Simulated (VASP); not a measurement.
# MnO3 (I4/mmm) in VASP: relaxation of cell and atoms with PBE

Aim: the relaxation of cell and atoms of MnO3 with PBE.

Program: VASP 6.6.1. These are calculated values, not measurements. Logs are shortened: lines on timing, memory, paths and dates and some standing lists are left out, and cuts for length are marked.

## 1. The cell of the first run

It takes space group I4/mmm (No. 139, tetragonal). The conventional cell has a = 3.177 Å, b = 3.177 Å, c = 7.097 Å, α = 90.00°, β = 90.00°, γ = 90.00°. Mn (site symmetry 4/mmm) has 12 O at 2.25 to 2.38 Å within 3.0 Å. O (site symmetry 4/mmm) has 4 Mn at 2.25 Å and 8 O at 2.38 Å within 3.0 Å. Within 3.0 Å of O (site symmetry -4m2) lie 8 O at 2.25 to 2.38 Å and 4 Mn at 2.38 Å.

## 2. Relaxation of cell and atoms, PBE, collinear spin, ferrimagnetic start

INCAR reads:

```
SYSTEM = MnO3
PREC = Accurate
ENCUT = 600
EDIFF = 1E-7
ISMEAR = 0
SIGMA = 0.1
LREAL = .FALSE.
LASPH = .TRUE.
NELM = 150
ALGO = Normal
ISIF = 3
LWAVE = .FALSE.
LCHARG = .FALSE.
ISPIN = 2
MAGMOM = 4.01 -0.83 -1.16 -1.16
LORBIT = 11
LMAXMIX = 4
GGA = PE
IBRION = 2
NSW = 100
EDIFFG = -0.01
KPAR = 4
```

KPOINTS reads:

```
Automatic mesh
0
G
  20 20 20
  0 0 0
```

POSCAR reads:

```
MnO3
1.0
   -1.5885231220      1.5885231220      3.5483893114
    1.5885231220     -1.5885231220      3.5483893114
    1.5885231220      1.5885231220     -3.5483893114
Mn O
1 3
Direct
    0.0000000000      0.0000000000      0.0000000000
    0.5000000000      0.5000000000      0.0000000000
    0.2500000000      0.7500000000      0.5000000000
    0.7500000000      0.2500000000      0.5000000000
```

Potentials or basis: VASP PAW PBE potentials, release 64 (Mn_pv, O).

Launch:

```
cat potpaw_PBE.64/Mn_pv/POTCAR potpaw_PBE.64/O/POTCAR > POTCAR
mpirun -np 4 vasp_std > vasp.out
```

OUTCAR:

```text
SYSTEM = MnO3
   PREC = Accurate
   ENCUT = 600
   EDIFF = 1E-7
   ISMEAR = 0
   LREAL = .FALSE.
   LASPH = .TRUE.
   NELM = 150
   ISIF = 3
   ISPIN = 2
   LORBIT = 11
   GGA = PE
   IBRION = 2
   NSW = 100
   EDIFFG = -0.01

 ion  position               nearest neighbor table
   1  0.000  0.000  0.000-   2 2.25   2 2.25   2 2.25   2 2.25   4 2.38   3 2.38   4 2.38   3 2.38
                             4 2.38   4 2.38   3 2.38   3 2.38
   2  0.500  0.500  0.000-   1 2.25   1 2.25   1 2.25   1 2.25
   3  0.250  0.750  0.500-   1 2.38   1 2.38   1 2.38   1 2.38
   4  0.750  0.250  0.500-   1 2.38   1 2.38   1 2.38   1 2.38

  LATTYP: Found a body centered tetragonal cell.
 ALAT       =     3.1770462440
 C/A-ratio  =     2.2337662337

  Lattice vectors:

 A1 = (  -1.5885231220,   1.5885231220,   3.5483893114)
 A2 = (   1.5885231220,  -1.5885231220,   3.5483893114)
 A3 = (   1.5885231220,   1.5885231220,  -3.5483893114)

Analysis of symmetry for initial positions (statically):
=====================================================================
 Subroutine PRICEL returns:
 Original cell was already a primitive cell.

 Routine SETGRP: Setting up the symmetry group for a
 body centered tetragonal supercell.

 Subroutine GETGRP returns: Found 16 space group operations
 (whereof 16 operations were pure point group operations)
 out of a pool of 16 trial point group operations.

The static configuration has the point symmetry D_4h.

Analysis of symmetry for dynamics (positions and initial velocities):
=====================================================================
 Subroutine PRICEL returns:
 Original cell was already a primitive cell.

 Routine SETGRP: Setting up the symmetry group for a
 body centered tetragonal supercell.

 Subroutine GETGRP returns: Found 16 space group operations
 (whereof 16 operations were pure point group operations)
 out of a pool of 16 trial point group operations.

The dynamic configuration has the point symmetry D_4h.

Analysis of structural, dynamic, and magnetic symmetry:
=====================================================================
 Subroutine PRICEL returns:
 Original cell was already a primitive cell.

 Routine SETGRP: Setting up the symmetry group for a
 body centered tetragonal supercell.

 Subroutine GETGRP returns: Found 16 space group operations
 (whereof 16 operations were pure point group operations)
 out of a pool of 16 trial point group operations.

The overall configuration has the point symmetry D_4h.

 Subroutine INISYM returns: Found 16 space group operations
 (whereof 16 operations are pure point group operations),
 and found     1 'primitive' translations

----------------------------------------------------------------------------------------

                                     Primitive cell

  volume of cell :      35.8161

  direct lattice vectors                    reciprocal lattice vectors
    -1.588523122  1.588523122  3.548389311     0.000000000  0.314757773  0.140909003
     1.588523122 -1.588523122  3.548389311     0.314757773  0.000000000  0.140909003
     1.588523122  1.588523122 -3.548389311     0.314757773  0.314757773  0.000000000

  length of vectors
     4.199747388  4.199747388  4.199747388     0.344859106  0.344859106  0.445134711

  position of ions in fractional coordinates (direct lattice)
     0.000000000  0.000000000  0.000000000
     0.500000000  0.500000000  0.000000000
     0.250000000  0.750000000  0.500000000
     0.750000000  0.250000000  0.500000000

  ion indices of the primitive-cell ions
   primitive index   ion index
                 1           1
                 2           2
                 3           3
                 4           4

----------------------------------------------------------------------------------------

 KPOINTS: Automatic mesh

Automatic generation of k-mesh.
 Grid dimensions read from file:
 generate k-points for:   20   20   20

 Generating k-lattice:

  Cartesian coordinates                     Fractional coordinates (reciprocal lattice)
     0.000000000  0.015737889  0.007045450     0.050000000  0.000000000  0.000000000
     0.015737889  0.000000000  0.007045450     0.000000000  0.050000000  0.000000000
     0.015737889  0.015737889  0.000000000     0.000000000  0.000000000  0.050000000

  Length of vectors
     0.017242955  0.017242955  0.022256736

  Shift w.r.t. Gamma in fractional coordinates (k-lattice)
     0.000000000  0.000000000  0.000000000

 Subroutine IBZKPT returns following result:
 ===========================================

 Found    641 irreducible k-points:

 Following reciprocal coordinates:
            Coordinates               Weight
  0.000000  0.000000  0.000000      1.000000
  0.050000  0.000000 -0.000000      8.000000
  0.100000 -0.000000  0.000000      8.000000
  0.150000  0.000000 -0.000000      8.000000
  0.200000 -0.000000  0.000000      8.000000
  0.250000 -0.000000  0.000000      8.000000
[... 16 lines left out ...]
 -0.400000  0.050000  0.000000     16.000000
 -0.350000  0.050000 -0.000000     16.000000
 [... further k-points ...]
   k-points           NKPTS =    641   k-points in BZ     NKDIM =    641   number of bands    NBANDS=     19
   number of dos      NEDOS =    301   number of ions     NIONS =      4
   total plane-waves  NPLWV =  46656
   dimension x,y,z NGX =    36 NGY =   36 NGZ =   36
   dimension x,y,z NGXF=    72 NGYF=   72 NGZF=   72
   ions per type =               1   3
   NGX,Y,Z   is equivalent  to a cutoff of  14.25, 14.25, 14.25 a.u.
   NGXF,Y,Z  is equivalent  to a cutoff of  28.50, 28.50, 28.50 a.u.
 SYSTEM =  MnO3
   PREC   = accura    normal or accurate (medium, high low for compatibility)
   ISTART =      0    job   : 0-new  1-cont  2-samecut
   ICHARG =      2    charge: 1-file 2-atom 10-const
   ISPIN  =      2    spin polarized calculation?
   LNONCOLLINEAR =      F non collinear calculations
   LSORBIT =      F    spin-orbit coupling
   LASPH  =      T    aspherical Exc in radial PAW
   ENCUT  =  600.0 eV  44.10 Ry    6.64 a.u.   8.39  8.39  8.39*2*pi/ulx,y,z
   NELM   =    150;   NELMIN=  2; NELMDL= -5     # of ELM steps
   EDIFF  = 0.1E-06   stopping-criterion for ELM
   LREAL  =      F    real-space projection
   EDIFFG = -.1E-01   stopping-criterion for IOM
   NSW    =    100    number of steps for IOM
   IBRION =      2    ionic relax: 0-MD 1-quasi-New 2-CG
   NFREE  =      1    steps in history (QN), initial steepest desc. (CG)
   ISIF   =      3    stress and relaxation
   ISYM   =      2    0-nonsym 1-usesym 2-fastsym
   POTIM  = 0.5000    time-step for ionic-motion
   TEBEG  =    0.0;   TEEND  =   0.0 temperature during run
   PSTRESS=    0.0 pullay stress
   NELECT =      31.0000    total number of electrons
   NUPDOWN=      -1.0000    fix difference up-down
   EMIN   =  10.00;   EMAX   =-10.00  energy-range for DOS
   EFERMI =   0.00;   METHOD = LEGACY
   ISMEAR =     0;   SIGMA  =   0.10  broadening in eV -4-tet -1-fermi 0-gaus
   EFERMI_NEDOS =   21; number of points for ismear=-14 and -15
   IALGO  =     38    algorithm
   IMIX   =      4    mixing-type and parameters
     AMIX     =   0.40;   BMIX     =  1.00
     AMIX_MAG =   1.60;   BMIX_MAG =  1.00
  volume/ion in A,a.u.               =       8.95        60.42
  Fermi-wavevector in a.u.,A,eV,Ry     =   1.560161  2.948276 33.117953  2.434101
  Thomas-Fermi vector in A             =   2.663413
   LORBIT       =     11    0 simple, 1 ext, 2 COOP (PROOUT), +10 PAW based schemes
   GGA     = PE    functional components
   LHFCALC =     F    Hartree Fock is set to
   AEXX    =    0.0000 exact exchange contribution
   IVDW    =     0    specifies the selected vdW correction
   LEPSILON=     F    determine dielectric tensor
   LRPA    =     F    only Hartree local field effects (RPA)
 conjugate gradient relaxation of ions
 spin polarized calculation
 Gauss-broadening in eV      SIGMA  =   0.10
  energy-cutoff  :      600.00
  volume of cell :       35.82
 maximum number of plane-waves:      1215
 NGX is ok and might be reduce to    36

--------------------------------------- Ionic step        1  -------------------------------------------

 number of electron      30.9999996 magnetization       1.0439428

 Free energy of the ion-electron system (eV)
  ---------------------------------------------------
  ext. energy  EPLUGINS =         0.00000000
  ---------------------------------------------------
  free energy    TOTEN  =       -22.85395687 eV

  energy without entropy =      -22.84144120  energy(sigma->0) =      -22.84769903

------------------------ aborting loop because EDIFF is reached ----------------------------------------

  FORCE on cell =-STRESS in cart. coord.  units (eV):
  Direction    XX          YY          ZZ          XY          YZ          ZX
  --------------------------------------------------------------------------------------
  -------------------------------------------------------------------------------------
  Total        0.1326514      0.1326514     -1.7422010      0.0000000     -0.0000000      0.0000000
  in kB        5.9339514      5.9339514    -77.9346362      0.0000000     -0.0000000      0.0000000
  external PRESSURE =     -22.0222444 kB  Pullay stress =       0.0000000 kB
[... 95 lines left out ...]
  FREE ENERGIE OF THE ION-ELECTRON SYSTEM (eV)
  ---------------------------------------------------
  free  energy   TOTEN  =       -22.9406607249 eV

  energy  without entropy=      -22.9297633700  energy(sigma->0) =      -22.93521205

[... ionic steps 4 to 17 ...]

--------------------------------------- Ionic step       18  -------------------------------------------

 number of electron      31.0000004 magnetization       1.0000001

------------------------ aborting loop because EDIFF is reached ----------------------------------------
[... 71 lines left out ...]
--------------------------------------- Ionic step       20  -------------------------------------------

 number of electron      31.0000004 magnetization       1.0000001

 Free energy of the ion-electron system (eV)
  ---------------------------------------------------
  ext. energy  EPLUGINS =         0.00000000
  ---------------------------------------------------
  free energy    TOTEN  =       -23.38335042 eV

  energy without entropy =      -23.37352664  energy(sigma->0) =      -23.37843853

 E-fermi :   5.6756     XC(G=0): -12.6283

 val. band max:        5.6753120452   @ k =  -0.2000   0.4500   0.1500
 cond. band min:       5.6757378483   @ k =  -0.1500   0.3500   0.1000
 fundamental gap:      0.0004258030
 Fermi energy:         5.6755761889

 spin component 1

 k-point     1 :       0.0000    0.0000    0.0000
  band No.  band energies     occupation
      1     -44.8954      1.00000
      2     -44.8881      1.00000
      3     -44.8880      1.00000
      4     -14.3205      1.00000
      5     -10.0777      1.00000
      6      -8.4026      1.00000
[... 517 lines left out ...]
     18       6.4763      0.00000
     19       7.1722      0.00000

 [... further k-points ...]

 spin component 2

 k-point     1 :       0.0000    0.0000    0.0000
  band No.  band energies     occupation
      1     -40.9257      1.00000
      2     -40.9201      1.00000
      3     -40.9201      1.00000
      4     -15.5707      1.00000
      5     -11.2849      1.00000
      6     -10.4899      1.00000
[... 550 lines left out ...]
  FREE ENERGIE OF THE ION-ELECTRON SYSTEM (eV)
  ---------------------------------------------------
  free  energy   TOTEN  =       -23.3833504231 eV

  energy  without entropy=      -23.3735266444  energy(sigma->0) =      -23.37843853

 reached required accuracy - stopping structural energy minimisation

 total charge

# of ion       s       p       d       tot
------------------------------------------
    1        0.210   6.200   4.749  11.160
    2        1.647   3.077   0.000   4.724
    3        1.615   3.222   0.000   4.837
    4        1.615   3.222   0.000   4.837
--------------------------------------------------
tot          5.086  15.722   4.749  25.558

 magnetization (x)

# of ion       s       p       d       tot
------------------------------------------
    1        0.028   0.029   3.548   3.605
    2       -0.009  -1.187   0.000  -1.196
    3       -0.001  -0.602   0.000  -0.602
    4       -0.001  -0.602   0.000  -0.602
--------------------------------------------------
tot          0.018  -2.362   3.548   1.204
```

It took 74 min on 4 MPI ranks of Intel Xeon 6975P-C (Granite Rapids), shared host; peak memory 0.93 GiB.

What came out:

| Quantity | Value |
| --- | --- |
| Free energy | -23.3834 eV |
| Relaxed volume | 8.50 Å³/atom |
| Relaxed cell | a = 3.648 Å, b = 3.648 Å, c = 3.648 Å, α = 120.62°, β = 120.62°, γ = 88.92° |
| Space group after relaxing (to 0.1 Å) | Fm-3m (No. 225) |
| Energy gained by relaxing | 132.3 meV/atom |
| Ionic steps | 20 |
| Pressure after relaxing | 0.1 GPa |
| Band gap on the k mesh | zero (filled and empty bands overlap) |
| Net moment | 1.00 μB per cell |
| Site moments | Mn +3.60; O -1.20, -0.60 (each value once) μB |
| Valence electrons inside the program's atomic spheres | Mn 11.16; O 4.72, 4.84 (each value once) |

Step by step:
| step | energy change (eV) | largest force (eV/Å) | pressure (GPa) | volume (Å³) |
| --- | --- | --- | --- | --- |
| 1 | 0.0000 | 0.0000 | -2.20 | 35.82 |
| 2 | -0.0345 | 0.0000 | -0.16 | 35.18 |
| 3 | -0.0867 | 0.0000 | 4.99 | 33.75 |
| 4 | -0.0618 | 0.0000 | 19.87 | 30.83 |
| 5 | -0.0993 | 0.0000 | 9.77 | 32.65 |
| 6 | -0.1103 | 0.0000 | 9.81 | 32.62 |
| 7 | -0.1447 | 0.0000 | 10.04 | 32.50 |
| 8 | -0.2185 | 0.0000 | 10.84 | 32.23 |
| 9 | -0.3362 | 0.0000 | 14.40 | 31.53 |
| 10 | -0.1194 | 0.0000 | 30.57 | 29.44 |
| 11 | -0.3426 | 0.0000 | 18.70 | 30.86 |
| 12 | -0.4434 | 0.0000 | 12.51 | 31.72 |
| 13 | -0.5073 | 0.0000 | 4.22 | 33.11 |
| 14 | -0.5075 | 0.0000 | 3.39 | 33.26 |
| 15 | -0.5144 | 0.0000 | 2.79 | 33.38 |
| 16 | -0.5268 | 0.0000 | 1.19 | 33.73 |
| 17 | -0.5220 | 0.0000 | -1.06 | 34.37 |
| 18 | -0.5293 | 0.0000 | 0.26 | 33.98 |
| 19 | -0.5293 | 0.0000 | 0.31 | 33.97 |
| 20 | -0.5294 | 0.0000 | 0.09 | 34.01 |

Final structure:
```yaml
crystal:
  lattice:
    - [-1.80691, 1.80691, 2.60392]
    - [1.80691, -1.80691, 2.60392]
    - [1.80691, 1.80691, -2.60392]
  atoms:
    - { symbol: Mn, position: [0.00000, 0.00000, 0.00000] }
    - { symbol: O, position: [0.50000, 0.50000, 0.00000] }
    - { symbol: O, position: [0.25000, 0.75000, 0.50000] }
    - { symbol: O, position: [0.75000, 0.25000, 0.50000] }
```

Levels at points of the mesh, in eV from the Fermi level:
Spin up:
| k point | band 12 | band 13 | band 14 | band 15 | band 16 | band 17 | band 18 | band 19 |
| --- | --- | --- | --- | --- | --- | --- | --- | --- |
| (0.00, 0.00, 0.00) | -2.68 | -2.54 | -2.54 | 0.28 | 0.28 | 0.29 | 0.51 | 0.58 |
| (0.50, 0.00, 0.00) | -2.58 | -2.51 | -1.86 | -1.73 | -0.65 | -0.60 | 1.19 | 1.89 |
| (0.50, 0.50, 0.00) | -2.55 | -2.13 | -1.78 | -0.92 | -0.03 | 0.72 | 0.78 | 1.33 |
| (0.50, 0.50, 0.50) | -2.54 | -2.18 | -1.82 | -0.79 | -0.20 | 0.77 | 1.26 | 1.26 |
Spin down:
```
           k point  band 12  band 13  band 14  band 15  band 16  band 17  band 18  band 19
(0.00, 0.00, 0.00)    -4.28    -1.15    -1.11    -1.11     1.11     1.14     2.81     2.81
(0.50, 0.00, 0.00)    -2.82    -1.74    -1.62    -1.01     1.58     1.95     2.01     2.71
(0.50, 0.50, 0.00)    -2.31    -1.25    -0.77    -0.68     1.47     1.49     1.65     2.18
(0.50, 0.50, 0.50)    -2.37    -1.38    -0.79    -0.79     1.44     1.48     1.62     2.17
```

Caveat: a cell with one magnetic atom can't hold antiferromagnetic order, which such compounds often take; semilocal functionals often make such compounds metallic where correlation or magnetic order opens a gap, which also shifts bond lengths. With open d or f shells a metallic result of PBE can be an artefact of self-interaction; +U or a hybrid may open a gap.
